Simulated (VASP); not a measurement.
Set up this calculation in VASP 6.6.1, as the native input.

```
Task                   : single point
Functional             : PBE
Potentials or basis    : VASP PAW PBE potentials, release 64 (Ho_3, N), 4f in core
Cutoff                 : 600 eV
k mesh                 : 5 × 5 × 5
Occupations            : gaussian, width 0.2 eV
Spin                   : no spin polarisation
Dipole correction      : no
Mended                 : yes
Further INCAR settings : ALGO = Normal; EDIFF = 1e-06; NBANDS = 24
```

The structure of Ho3N lies in POSCAR:

```
Ho3N
1.0
    4.3895841520      0.0000000000      0.0000000000
    0.0000000000      4.3895841520      0.0000000000
    0.0000000000      0.0000000000      4.3895841520
Ho N
3 1
Direct
    0.0000000000      0.5000000000      0.5000000000
    0.5000000000      0.0000000000      0.5000000000
    0.5000000000      0.5000000000      0.0000000000
    0.0000000000      0.0000000000      0.0000000000
```

The cell was built from a structure type or drawn by symmetry, and may not be a known phase.

One way to write it, as run:

INCAR

```
SYSTEM = Ho3N
PREC = Accurate
ENCUT = 600
EDIFF = 1E-6
ISMEAR = 0
SIGMA = 0.2
LREAL = .False.
LASPH = .True.
NELM = 200
ALGO = Normal
ISIF = 2
LWAVE = .False.
LCHARG = .True.
GGA = PE
LELF = .True.
LVHAR = .True.
NBANDS = 24
GGA_COMPAT = .False.
LMAXMIX = 6
```

KPOINTS

```
Automatic mesh
0
Gamma
  5 5 5
  0 0 0
```

Potentials or basis: VASP PAW PBE potentials, release 64 (Ho_3, N), 4f in core.

Launch:

```bash
$ cat potpaw_PBE.64/Ho_3/POTCAR potpaw_PBE.64/N/POTCAR > POTCAR
$ mpirun -np 1 vasp_std > vasp.out
```

Results of the run:

* Pressure: 0.4 GPa
* Band gap on the k mesh: zero (bands 16 and 17 overlap by 1.62 eV)

Caveat: spin-orbit coupling is left out, which moves the levels of the heavy elements; the 4f electrons are frozen in the core, so they carry no moment and show no levels; the run has no spin polarisation.

Run time: 27 s on 1 thread of Intel(R) Xeon(R) Platinum 8259CL CPU @ 2.50GHz (Skylake/Cascade Lake), on a shared host, peak memory 0.21 GiB.
